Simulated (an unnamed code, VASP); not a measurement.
# Ge2Sb2S in VASP and in the unnamed code

```
Ge Sb S
1.0
     5.63965    0.00000    0.00000
     0.00000    5.63965    0.00000
     0.00000    0.00000    3.91666
Ge Sb S
2 2 1
Direct
  0.00000 0.00000 0.00000
  0.50000 0.50000 0.50000
  0.00000 0.50000 0.00000
  0.50000 0.00000 0.00000
  0.50000 0.50000 0.00000
```

Alike in both runs: task relaxation of cell and atoms; functional PBE; k mesh 4 × 4 × 4; occupations gaussian, width 0.1 eV; no spin polarisation.

|  | VASP | unnamed code |
| --- | --- | --- |
| version | VASP 6.6.1 | unnamed code |
| potentials or method | VASP PAW PBE potentials, release 64 (Ge_d, Sb, S), cutoff 600 eV | scalar-relativistic, plane waves, PAW |
| valence electrons in the cell | 44 | 64 |

```tsv
	VASP	unnamed code	unnamed code less VASP
gap on the k mesh at the Fermi level, each at its own relaxed structure (eV)	none	none	-
relaxed volume (Å³/atom)	31.92	31.98	+0.063
relaxed cell length with the largest relative difference (Å)	5.021	5.028	+0.0063
```

A gap of «none» marks a metal or a gap that the smearing closes. VASP's potentials hold 44 valence electrons a cell and the unnamed code's 64, so a difference there can come from the potentials and not from the codes.

The k mesh is coarse, so the values compare programs but aren't converged. Neither program's run includes spin-orbit coupling. Noted on VASP's run: the volume moved by over 15 %.

Time and hardware:

- unnamed code: 83 s of wall time on 1 thread of an Arm Neoverse V2, started by `dft run input.yaml --threads 1 --pin off --max-ram 2560MiB --backend cpu --events-out ev --progress --plain --runs-dir out`.

Each run was timed once on a host shared with other jobs, which can slow it. The unnamed code's time covers its whole relaxation, of 12 steps. The unnamed code was a development build. These times show the scale of the cost.
